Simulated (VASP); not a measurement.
A run of VASP 6.6.1:

INCAR

```
PREC = Accurate
ENCUT = 600
EDIFF = 1E-6
ISMEAR = 0
SIGMA = 0.05
LREAL = False
LASPH = True
NELM = 120
ALGO = Normal
ISIF = 2
LWAVE = False
LCHARG = False
GGA = PE
NBANDS = 36
GGA_COMPAT = False
```

The input KPOINTS:

```
Automatic mesh
0
Gamma
  10 10 10
```

POSCAR

```
CoSi
1.0
    4.4380000000      0.0000000000      0.0000000000
    0.0000000000      4.4380000000      0.0000000000
    0.0000000000      0.0000000000      4.4380000000
Co Si
4 4
Direct
    0.1400000000      0.1400000000      0.1400000000
    0.3600000000      0.8600000000      0.6400000000
    0.6400000000      0.3600000000      0.8600000000
    0.8600000000      0.6400000000      0.3600000000
    0.8430000000      0.8430000000      0.8430000000
    0.6570000000      0.1570000000      0.3430000000
    0.3430000000      0.6570000000      0.1570000000
    0.1570000000      0.3430000000      0.6570000000
```

Potentials or basis: VASP PAW PBE potentials, release 64 (Co, Si).

The run is started by

```bash
$ cat potpaw_PBE.64/Co/POTCAR potpaw_PBE.64/Si/POTCAR > POTCAR
$ mpirun -np 1 vasp_std > vasp.out
```

Hardware: 1 thread of Oxide Virtual Turin-like Processor, with other jobs on the host.

Question: Estimate the wall time of this run.

Answer: Wall time 3.9 min on 1 thread of Oxide Virtual Turin-like Processor (shared host), peak memory 0.33 GiB. Counts: scf iterations 15, k points 76.
